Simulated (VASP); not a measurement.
**Rb: single point with PBE**

Crystal: Rb.

```
Rb
1.0
     0.00000    3.57685    3.57685
     3.57685    0.00000    3.57685
     3.57685    3.57685    0.00000
Rb
1
Direct
  0.00000 0.00000 0.00000
```

This isn't the form of Rb at room conditions, which is bcc.

| Quantity | Value |
| --- | --- |
| Program | VASP 6.6.1 |
| Task | single point |
| Functional | PBE |
| Potentials or basis | VASP PAW PBE potentials, release 64 (Rb_sv) |
| Cutoff | 500 eV |
| k mesh | 10 × 10 × 10 |
| Occupations | gaussian, width 0.05 eV |
| Spin | no spin polarisation |
| Dipole correction | no |
| Further INCAR settings | ALGO = Normal; EDIFF = 1e-06; NBANDS = 10 |

* Pressure: 0.0 GPa
* Band gap on the k mesh: zero (an odd number of electrons rules out a gap without spin polarisation)

Levels at points of the mesh, in eV from the Fermi level:
| k point | band 3 | band 4 | band 5 | band 6 | band 7 | band 8 |
| --- | --- | --- | --- | --- | --- | --- |
| (0.00, 0.00, 0.00) | -12.90 | -12.90 | -1.92 | 3.63 | 3.63 | 3.63 |
| (0.50, 0.00, 0.00) | -12.92 | -12.92 | 0.18 | 0.70 | 3.42 | 3.42 |
| (0.50, 0.50, 0.00) | -12.94 | -12.94 | 0.67 | 1.44 | 1.87 | 4.51 |

It took 75 s on 1 thread of Intel Xeon 8259CL (shared host), peak memory 0.24 GiB.
